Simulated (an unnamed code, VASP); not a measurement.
**One calculation of ZnGeP2, two programs**

INCAR

```
PREC = Accurate
ENCUT = 500
EDIFF = 1E-6
ISMEAR = -1
SIGMA = 0.02
LREAL = F
LASPH = T
NELM = 120
ALGO = Normal
ISIF = 2
LWAVE = F
LCHARG = T
GGA = PE
LELF = T
LVHAR = T
NBANDS = 46
GGA_COMPAT = F
```

The input KPOINTS:

```
regular mesh
0
Gamma
  6 6 6
```

Contents of POSCAR:

```
ZnGeP2
1.0
   -2.7778073965      2.7778073965      5.4728975608
    2.7778073965     -2.7778073965      5.4728975608
    2.7778073965      2.7778073965     -5.4728975608
Zn Ge P
2 2 4
Direct
    0.7500000000      0.2500000000      0.5000000000
    0.0000000000      0.0000000000      0.0000000000
    0.2500000000      0.7500000000      0.5000000000
    0.5000000000      0.5000000000      0.0000000000
    0.1308525761      0.6250000000      0.0058525761
    0.8750000000      0.8691474239      0.4941474239
    0.3750000000      0.3808525761      0.5058525761
    0.6191474239      0.1250000000      0.9941474239
```

Input for the unnamed code:

```yaml
crystal:
  lattice:
    - [-2.7778073965, 2.7778073965, 5.4728975608]
    - [2.7778073965, -2.7778073965, 5.4728975608]
    - [2.7778073965, 2.7778073965, -5.4728975608]
  atoms:
    - { symbol: Zn, position: [0.75, 0.25, 0.5] }
    - { symbol: Zn, position: [0.0, 0.0, 0.0] }
    - { symbol: Ge, position: [0.25, 0.75, 0.5] }
    - { symbol: Ge, position: [0.5, 0.5, 0.0] }
    - { symbol: P, position: [0.1308525761, 0.625, 0.0058525761] }
    - { symbol: P, position: [0.875, 0.8691474239, 0.4941474239] }
    - { symbol: P, position: [0.375, 0.3808525761, 0.5058525761] }
    - { symbol: P, position: [0.6191474239, 0.125, 0.9941474239] }
kpoints:
  mp_grid: { grid: [6, 6, 6] }
  band_path:
    path:
      - [0.0, 0.0, 0.0]
      - [0.0, 0.0, 0.5]
      - [0.25, 0.25, 0.25]
      - [0.0, 0.5, 0.0]
      - [0.5, 0.5, -0.5]
      - [0.3144035238, 0.6855964762, -0.3144035238]
      - [-0.3144035238, 0.3144035238, 0.3144035238]
      - [-0.1288070476, 0.1288070476, 0.5]
      - [0.5, 0.5, -0.1288070476]
    npoints: 1
hamiltonian:
  xc: pbe
scf:
  occupations: { method: fermi_dirac, width: 0.02 }
  n_extra_bands: 6
output:
  forces: true
  stress: true
  eigenvalues: true
```

Change from the starting cell: hydrostatic strain +2.0%.

Alike in both runs: task single point; functional PBE; k mesh 6 × 6 × 6; occupations fermi-dirac, width 0.02 eV; no spin polarisation.

|  | VASP | unnamed code |
| --- | --- | --- |
| version | VASP 6.6.1 | unnamed code |
| potentials or method | VASP PAW PBE potentials, release 64 (Zn, Ge_d, P) | plane waves, PAW |
| plane-wave cutoff (eV) | 500 | 420 |
| valence electrons in the cell | 72 | 72 |

|  | VASP | unnamed code | unnamed code less VASP |
| --- | --- | --- | --- |
| gap on the k mesh at the Fermi level (eV) | 1.01 | 1.00 | -0.010 |
| pressure (GPa) | -2.0 | -2.0 | +0.03 |
| rms of the force components (eV/Å) | 0.028 | 0.039 | +0.0104 |

Atom by atom the forces differ by 0.010 eV/Å (rms over components).

How long it took:

- unnamed code: 9.3 s of wall time on 2 threads of an AMD EPYC 7R13 (Zen 3), started by `dft run input.yaml --threads 2 --pin off --max-ram 20275MiB --backend cpu --events-out ev --progress --plain --runs-dir out`.

Each run was timed once on a shared host, so it is rough. A run may also have computed things that aren't shown. The unnamed code was a development build. These times show the scale of the cost.
